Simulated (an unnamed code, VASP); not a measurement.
**Two plane-wave programs on ZnSe**

```xyz
2
Lattice="0.0000 2.8340 2.8340 2.8340 0.0000 2.8340 2.8340 2.8340 0.0000" Properties=species:S:1:pos:R:3 pbc="T T T"
Zn    0.0000    0.0000    0.0000
Se    1.4170    1.4170    1.4170
```

Alike in both runs: task relaxation of cell and atoms; functional LDA; k mesh 8 × 8 × 8; occupations gaussian, width 0.02 eV; no spin polarisation.

|  | VASP | unnamed code |
| --- | --- | --- |
| version | VASP 6.6.1 | unnamed code |
| potentials or method | VASP PAW LDA potentials, release 64 (Zn, Se), cutoff 500 eV | scalar-relativistic, plane waves, PAW |
| valence electrons in the cell | 18 | 28 |

|  | VASP | unnamed code | unnamed code less VASP |
| --- | --- | --- | --- |
| gap on the k mesh at the Fermi level, each at its own relaxed structure (eV) | 1.27 | 1.25 | -0.022 |
| relaxed volume (Å³/atom) | 21.68 | 21.57 | -0.112 |
| relaxed cell length with the largest relative difference (Å) | 3.943 | 3.937 | -0.0068 |

LDA's correlation is that of Perdew and Zunger in VASP and of Perdew and Wang (1992) in the unnamed code. VASP's potentials hold 18 valence electrons a cell and the unnamed code's 28, so a difference there can come from the potentials and not from the codes.

Cost of the runs:

- unnamed code: 6.6 s of wall time on 4 threads of an Intel Xeon Platinum 8259CL (Skylake/Cascade Lake), started by `dft run input.yaml --threads 4 --pin off --max-ram 10240MiB --backend cpu --events-out ev --progress --plain --runs-dir out`.

Each run was timed once on a host shared with other jobs, which can slow it. The unnamed code's time covers its whole relaxation, of 5 steps. The unnamed code was a development build.
